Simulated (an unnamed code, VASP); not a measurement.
## BeSi2Br in VASP and in the unnamed code

```
Be Si Br
1.0
     3.94140    0.00000    0.00000
    -1.97070    3.41336    0.00000
     0.00000    0.00000    6.43117
Be Si Br
1 2 1
Direct
  0.00000 0.00000 0.50000
  0.00000 0.00000 0.72816
  0.00000 0.00000 0.27184
  0.00000 0.00000 0.00000
```

Alike in both runs: task relaxation of cell and atoms; functional PBE; k mesh 6 × 6 × 4; occupations gaussian, width 0.1 eV; no spin polarisation.

|  | VASP | unnamed code |
| --- | --- | --- |
| version | VASP 6.6.1 | unnamed code |
| potentials or method | VASP PAW PBE potentials, release 64 (Be, Si, Br), cutoff 600 eV | scalar-relativistic, plane waves, PAW |
| valence electrons in the cell | 17 | 17 |

|  | VASP | unnamed code | unnamed code less VASP |
| --- | --- | --- | --- |
| gap on the k mesh at the Fermi level, each at its own relaxed structure (eV) | none | none | - |
| relaxed volume (Å³/atom) | 17.41 | 17.59 | +0.179 |
| relaxed length of the cell vector where the two differ most in proportion (Å) | 10.317 | 10.442 | +0.1250 |

A gap of «none» marks a metal or a gap that the smearing closes.

Noted on VASP's run: the volume moved by over 15 %.

How long it took:

|  | VASP | unnamed code |
| --- | --- | --- |
| wall time | not given | 15 s |
| run on | 1 core | 1 thread |
| processor | Intel Xeon 6975P-C (Granite Rapids) | AMD EPYC 9R45 (Zen 5) |
| launch command | `mpirun -np 1 vasp_std > vasp.out` | `dft run input.yaml --threads 1 --pin off --max-ram 2048MiB --backend cpu --events-out ev --progress --plain --runs-dir out` |

Each time is that of a single run on a shared host, so it is rough. The unnamed code's time covers its whole relaxation, of 23 steps. The unnamed code was a development build.
